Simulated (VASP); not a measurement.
# Al2O3 (P2_1/m) in VASP: notebook

Al2O3 is run at these levels: PBE; tasks: electric field gradients.

Everything below comes from runs of VASP 6.6.1. Logs are shortened: lines on timing, memory, paths and dates and some standing lists are left out, and cuts for length are marked.

### Step 1. The cell of the first run

The structure is monoclinic, space group P2_1/m (No. 11). The conventional cell has a = 7.114 Å, b = 2.914 Å, c = 13.842 Å, α = 90.00°, β = 102.88°, γ = 90.00°. Al (site symmetry m) has 6 O at 1.86 to 1.97 Å within 2.5 Å. Al (site symmetry m) has 4 O at 1.78 to 1.89 Å within 2.4 Å. Al (site symmetry m) has 6 O at 1.93 to 1.97 Å within 2.6 Å. Within 2.4 Å of Al (site symmetry m) lie 4 O at 1.79 to 1.83 Å. Within 2.4 Å of Al (site symmetry m) lie 6 O at 1.79 to 2.01 Å. Within 2.4 Å of Al (site symmetry m) lie 6 O at 1.78 to 2.30 Å. O (site symmetry m) has 5 Al at 1.87 to 2.42 Å within 2.5 Å. Within 2.4 Å of O (site symmetry m) lie 3 Al at 1.78 to 1.82 Å.

### Step 2. Electric field gradients, PBE

INCAR

```
SYSTEM = Al2O3
  PREC = Accurate
  ENCUT = 520
  EDIFF = 1E-8
  ISMEAR = -5
  SIGMA = 0.1
  LREAL = Auto
  LASPH = .TRUE.
  NELM = 100
  ALGO = Normal
  ISIF = 2
  LWAVE = .FALSE.
  LCHARG = .FALSE.
  GGA = PE
  LEFG = .TRUE.
  NBANDS = 93
```

KPOINTS

```
Automatic mesh
0
Gamma
  4 8 2
  0.5 0.5 0.5
```

POSCAR

```
Al2O3
1.0
    7.1144380000      0.0000000000      0.0000000000
    0.0000000000      2.9137090000      0.0000000000
   -3.0850460000      0.0000000000     13.4941800000
Al O
12 18
Direct
    0.1739020000      0.7500000000      0.0278440000
    0.5617300000      0.7500000000      0.1127430000
    0.1976210000      0.2500000000      0.2127330000
    0.8131700000      0.2500000000      0.2976120000
    0.5333400000      0.7500000000      0.4122660000
    0.1513360000      0.7500000000      0.3975700000
    0.8486640000      0.2500000000      0.6024300000
    0.4666600000      0.2500000000      0.5877340000
    0.1868300000      0.7500000000      0.7023880000
    0.8023790000      0.7500000000      0.7872670000
    0.4382700000      0.2500000000      0.8872570000
    0.8260980000      0.2500000000      0.9721560000
    0.3421000000      0.2500000000      0.0020840000
    0.6853030000      0.2500000000      0.1677770000
    0.0410290000      0.2500000000      0.0776500000
    0.3329540000      0.7500000000      0.1603020000
    0.6948710000      0.7500000000      0.3298450000
    0.0545820000      0.7500000000      0.2567980000
    0.3577630000      0.2500000000      0.3450080000
    0.0132620000      0.2500000000      0.4067730000
    0.6460960000      0.2500000000      0.4956160000
    0.3539040000      0.7500000000      0.5043840000
    0.9867380000      0.7500000000      0.5932270000
    0.6422370000      0.7500000000      0.6549920000
    0.9454180000      0.2500000000      0.7432020000
    0.3051290000      0.2500000000      0.6701550000
    0.6670460000      0.2500000000      0.8396980000
    0.9589710000      0.7500000000      0.9223500000
    0.3146970000      0.7500000000      0.8322230000
    0.6579000000      0.7500000000      0.9979160000
```

Potentials or basis: VASP PAW PBE potentials, release 64 (Al, O).

Launch:

```
$ cat potpaw_PBE.64/Al/POTCAR potpaw_PBE.64/O/POTCAR > POTCAR
$ mpirun -np 1 vasp_std > vasp.out
```

OUTCAR:

```text
SYSTEM = Al2O3
   PREC = Accurate
   ENCUT = 520
   EDIFF = 1E-8
   ISMEAR = -5
   LREAL = Auto
   LASPH = .TRUE.
   NELM = 100
   ISIF = 2
   GGA = PE

 ion  position               nearest neighbor table
   1  0.174  0.750  0.028-  28 1.86  16 1.93  15 1.94  15 1.94  13 1.97  13 1.97   2 2.75  12 2.83
                            12 2.83   3 2.92   3 2.92  11 3.33  11 3.33
   2  0.562  0.750  0.113-  14 1.78  14 1.78  30 1.87  16 1.89  13 2.42  13 2.42   1 2.75   4 3.14
                             4 3.14  12 3.33  12 3.33
   3  0.198  0.250  0.213-  19 1.93  18 1.95  18 1.95  15 1.95  16 1.97  16 1.97   1 2.92   1 2.92
                             6 3.03   6 3.03   4 3.21
   4  0.813  0.250  0.298-  17 1.79  17 1.79  14 1.82  20 1.83  18 2.41  18 2.41   6 2.89   6 2.89
                             2 3.14   2 3.14   5 3.16   5 3.16   3 3.21
   5  0.533  0.750  0.412-  17 1.79  21 1.92  21 1.92  22 2.00  19 2.01  19 2.01   6 2.68   8 2.96
                             8 2.96   4 3.16   4 3.16
   6  0.151  0.750  0.398-  20 1.78  20 1.78  22 1.82  18 1.92  19 2.30  19 2.30   5 2.68   4 2.89
                             4 2.89   3 3.03   3 3.03
   7  0.849  0.250  0.602-  23 1.78  23 1.78  21 1.82  25 1.92  24 2.30  24 2.30   8 2.68   9 2.89
                             9 2.89  10 3.03  10 3.03
   8  0.467  0.250  0.588-  26 1.79  22 1.92  22 1.92  21 2.00  24 2.01  24 2.01   7 2.68   5 2.96
                             5 2.96   9 3.16   9 3.16
   9  0.187  0.750  0.702-  26 1.79  26 1.79  29 1.82  23 1.83  25 2.41  25 2.41   7 2.89   7 2.89
[... 11 lines left out ...]
  17  0.695  0.750  0.330-   4 1.79   4 1.79   5 1.79
  18  0.055  0.750  0.257-   6 1.92   3 1.95   3 1.95   4 2.41   4 2.41
  19  0.358  0.250  0.345-   3 1.93   5 2.01   5 2.01   6 2.30   6 2.30
  20  0.013  0.250  0.407-   6 1.78   6 1.78   4 1.83
  21  0.646  0.250  0.496-   7 1.82   5 1.92   5 1.92   8 2.00
  22  0.354  0.750  0.504-   6 1.82   8 1.92   8 1.92   5 2.00
  23  0.987  0.750  0.593-   7 1.78   7 1.78   9 1.83
  24  0.642  0.750  0.655-  10 1.93   8 2.01   8 2.01   7 2.30   7 2.30
  25  0.945  0.250  0.743-   7 1.92  10 1.95  10 1.95   9 2.41   9 2.41
  26  0.305  0.250  0.670-   9 1.79   9 1.79   8 1.79
  27  0.667  0.250  0.840-  11 1.89  12 1.93  10 1.97  10 1.97
  28  0.959  0.750  0.922-   1 1.86  12 1.94  12 1.94  10 1.95
  29  0.315  0.750  0.832-  11 1.78  11 1.78   9 1.82
  30  0.658  0.750  0.998-   2 1.87  12 1.97  12 1.97  11 2.42  11 2.42

  LATTYP: Found a simple monoclinic cell.
 ALAT       =     7.1144380000
 B/A-ratio  =     0.4095487233
 C/A-ratio  =     1.9456689256
 COS(beta)  =    -0.2228702510

  Lattice vectors:
[... 1636 lines left out ...]
  -------------------------------------------------------------------------------------
  Total        0.0173779     -0.0603895      0.1096510      0.0000000      0.0000000      0.0495610
  in kB        0.0995345     -0.3458906      0.6280436      0.0000000      0.0000000      0.2838687
  external PRESSURE =       0.1272292 kB  Pullay stress =       0.0000000 kB

 VOLUME and BASIS-vectors are now :
 -----------------------------------------------------------------------------
  energy-cutoff  :      520.00
  volume of cell :      279.73
      direct lattice vectors                 reciprocal lattice vectors
     7.114438000  0.000000000  0.000000000     0.140559240  0.000000000  0.032134722
     0.000000000  2.913709000  0.000000000     0.000000000  0.343205173  0.000000000
    -3.085046000  0.000000000 13.494180000     0.000000000  0.000000000  0.074106022

 POSITION                                       TOTAL-FORCE (eV/Angst)
 -----------------------------------------------------------------------------------
      1.15131      2.18528      0.37573         0.009262      0.000000     -0.044692
      3.64858      2.18528      1.52137         0.002347     -0.000000      0.021894
      0.74967      0.72843      2.87066         0.004457      0.000000     -0.015521
      4.86710      0.72843      4.01603         0.016281      0.000000      0.000792
      2.52255      2.18528      5.56319         0.035382      0.000000     -0.033894
     -0.14985      2.18528      5.36488        -0.038151      0.000000     -0.034422
[... 22 lines left out ...]
     -0.32855      2.18528     11.23017        -0.001475      0.000000      0.007496
      1.60197      2.18528     13.46606        -0.006086      0.000000      0.040209
 -----------------------------------------------------------------------------------
    total drift:                                0.000000      0.000000     -0.000000

  FREE ENERGIE OF THE ION-ELECTRON SYSTEM (eV)
  ---------------------------------------------------
  free  energy   TOTEN  =      -221.7409233975 eV

  energy  without entropy=     -221.7409233975  energy(sigma->0) =     -221.74092340

 Electric field gradients (V/A^2)
---------------------------------------------------------------------
 ion       V_xx      V_yy      V_zz      V_xy      V_xz      V_yz
---------------------------------------------------------------------
   1      -0.946     0.505     0.441    -0.000   -14.115     0.000
   2       1.512   -14.338    12.825     0.000    16.282    -0.000
   3       8.302    -2.369    -5.933    -0.000     0.124     0.000
   4      18.886    -6.081   -12.805    -0.000   -27.618    -0.000
   5      -6.662     6.372     0.290     0.000    16.383     0.000
   6      13.790   -18.263     4.473    -0.000   -22.500    -0.000
[... 22 lines left out ...]
  29     -23.383    17.725     5.658     0.000    49.912    -0.000
  30       1.722    18.339   -20.061    -0.000    -6.690    -0.000
---------------------------------------------------------------------

 Electric field gradients after diagonalization (V/A^2)
 (convention: |V_zz| > |V_xx| > |V_yy|)
----------------------------------------------------------------------
 ion       V_xx      V_yy      V_zz     asymmetry (V_yy - V_xx)/ V_zz
----------------------------------------------------------------------
   1      13.879     0.505   -14.384       0.930
   2     -14.338   -10.067    24.405       0.175
   3      -5.934    -2.369     8.303       0.429
   4     -28.800    -6.081    34.881       0.651
   5      13.562     6.372   -19.934       0.361
   6     -18.263   -13.846    32.109       0.138
[... 22 lines left out ...]
  29      43.119    17.725   -60.844       0.417
  30      18.339     3.613   -21.951       0.671
----------------------------------------------------------------------

           NMR quadrupolar parameters

 Cq : quadrupolar parameter    Cq=e*Q*V_zz/h
 eta: asymmetry parameters     (V_yy - V_xx)/ V_zz
 Q  : nuclear electric quadrupole moment in mb (millibarn)
----------------------------------------------------------------------
 ion       Cq(MHz)       eta       Q (mb)
----------------------------------------------------------------------
   1      -0.035       0.930       1.000
   2       0.059       0.175       1.000
   3       0.020       0.429       1.000
   4       0.084       0.651       1.000
   5      -0.048       0.361       1.000
   6       0.078       0.138       1.000
[... 22 lines left out ...]
  29      -0.147       0.417       1.000
  30      -0.053       0.671       1.000
----------------------------------------------------------------------
```

OSZICAR:

```text
N       E                     dE             d eps       ncg     rms          rms(c)
DAV:   1     0.785958567724E+03    0.78596E+03   -0.75712E+04  2976   0.146E+03
DAV:   2    -0.193791496198E+03   -0.97975E+03   -0.95400E+03  3637   0.318E+02
DAV:   3    -0.246865141674E+03   -0.53074E+02   -0.52803E+02  3600   0.789E+01
[... 12 lines left out ...]
DAV:  16    -0.221740923664E+03    0.11688E-05   -0.26054E-06  3608   0.106E-02    0.428E-03
DAV:  17    -0.221740923456E+03    0.20793E-06   -0.30900E-06  3584   0.936E-03    0.162E-03
DAV:  18    -0.221740923444E+03    0.12315E-07   -0.75767E-07  3536   0.364E-03    0.124E-03
DAV:  19    -0.221740923407E+03    0.36947E-07   -0.93173E-08  3520   0.147E-03    0.574E-04
DAV:  20    -0.221740923397E+03    0.96279E-08   -0.13752E-08  2392   0.714E-04
   1 F= -.22174092E+03 E0= -.22174092E+03  d E =0.000000E+00
```

stdout:

```text
POSCAR found type information on POSCAR AlO
 POSCAR found :  2 types and      30 ions
 scaLAPACK will be used
 LDA part: xc-table for (Slater+PW92), standard interpolation
 POSCAR, INCAR and KPOINTS ok, starting setup
 FFT: planning ... GRIDC
 FFT: planning ... GRID_SOFT
 FFT: planning ... GRID
 WAVECAR not read
 entering main loop
ion   1

ion   2

ion   3

ion   4

ion   5

ion   6

ion   7

ion   8

ion   9

ion  10

ion  11

ion  12

ion  13

ion  14

ion  15

ion  16

ion  17

ion  18

ion  19

ion  20

ion  21

ion  22

ion  23

ion  24

ion  25

ion  26

ion  27

ion  28

ion  29

ion  30
```

Wall time 14 min (1 thread of Intel Xeon Platinum 8259CL at 2.50GHz (Skylake/Cascade Lake), shared host); peak memory 0.5 GiB.

What came out:

| Property | Result |
| --- | --- |
| Free energy | -221.7409 eV |
| Pressure | 0.0 GPa |
| Largest force | 0.057 eV/Å |
| Band gap on the k mesh | 5.05 eV, direct |

Forces in eV/Å, atoms in the order of the input:
```
Al   0.009  0.000 -0.045
Al   0.002  0.000  0.022
Al   0.004  0.000 -0.016
Al   0.016  0.000  0.001
Al   0.035  0.000 -0.034
Al  -0.038  0.000 -0.034
Al   0.038  0.000  0.034
Al  -0.035  0.000  0.034
Al  -0.016  0.000 -0.001
Al  -0.004  0.000  0.016
Al  -0.002  0.000 -0.022
Al  -0.009  0.000  0.045
O    0.006  0.000 -0.040
O    0.001  0.000 -0.007
O    0.031  0.000 -0.009
O    0.031  0.000 -0.025
O   -0.034  0.000  0.026
O    0.042  0.000  0.004
O    0.057  0.000  0.001
O    0.025  0.000  0.005
O   -0.010  0.000 -0.005
O    0.010  0.000  0.005
O   -0.025  0.000 -0.005
O   -0.057  0.000 -0.001
O   -0.042  0.000 -0.004
O    0.034  0.000 -0.026
O   -0.031  0.000  0.025
O   -0.031  0.000  0.009
O   -0.001  0.000  0.007
O   -0.006  0.000  0.040
```

Stress tensor (GPa, compression positive):
```
 0.01  0.00  0.03
 0.00 -0.03  0.00
 0.03  0.00  0.06
```

Levels at points of the mesh, in eV from the valence-band top:
```tsv
k point	band 70	band 71	band 72	band 73	band 74	band 75
(0.12, 0.06, 0.25)	-0.30	-0.05	-0.02	5.13	5.77	6.80
```

Electric field gradients, principal values (V/Å²):
```
 atom    least   middle  greatest (by size)
 1 Al    0.505   13.879             -14.384
 2 Al  -10.067  -14.338              24.405
 3 Al   -2.369   -5.934               8.303
 4 Al   -6.081  -28.800              34.881
 5 Al    6.372   13.562             -19.934
 6 Al  -13.846  -18.263              32.109
 7 Al  -13.846  -18.263              32.109
 8 Al    6.372   13.562             -19.934
 9 Al   -6.081  -28.800              34.881
10 Al   -2.369   -5.934               8.303
11 Al  -10.067  -14.338              24.405
12 Al    0.505   13.879             -14.384
 13 O    3.613   18.339             -21.951
 14 O   17.725   43.119             -60.844
 15 O   -6.268  -20.044              26.312
 16 O   -9.344  -25.897              35.241
 17 O   17.954   47.092             -65.046
 18 O   14.730   15.674             -30.403
 19 O   10.108   24.307             -34.415
 20 O   16.049   24.681             -40.730
 21 O   -4.360  -24.051              28.412
 22 O   -4.360  -24.051              28.412
 23 O   16.049   24.681             -40.730
 24 O   10.108   24.307             -34.415
 25 O   14.730   15.674             -30.403
 26 O   17.954   47.092             -65.046
 27 O   -9.344  -25.897              35.241
 28 O   -6.268  -20.044              26.312
 29 O   17.725   43.119             -60.844
 30 O    3.613   18.339             -21.951
```

Caveat: without QUAD_EFG the Cq values of the log hold for a quadrupole moment of 1 mb, not for the nuclei.

[end of part 1 of 2]
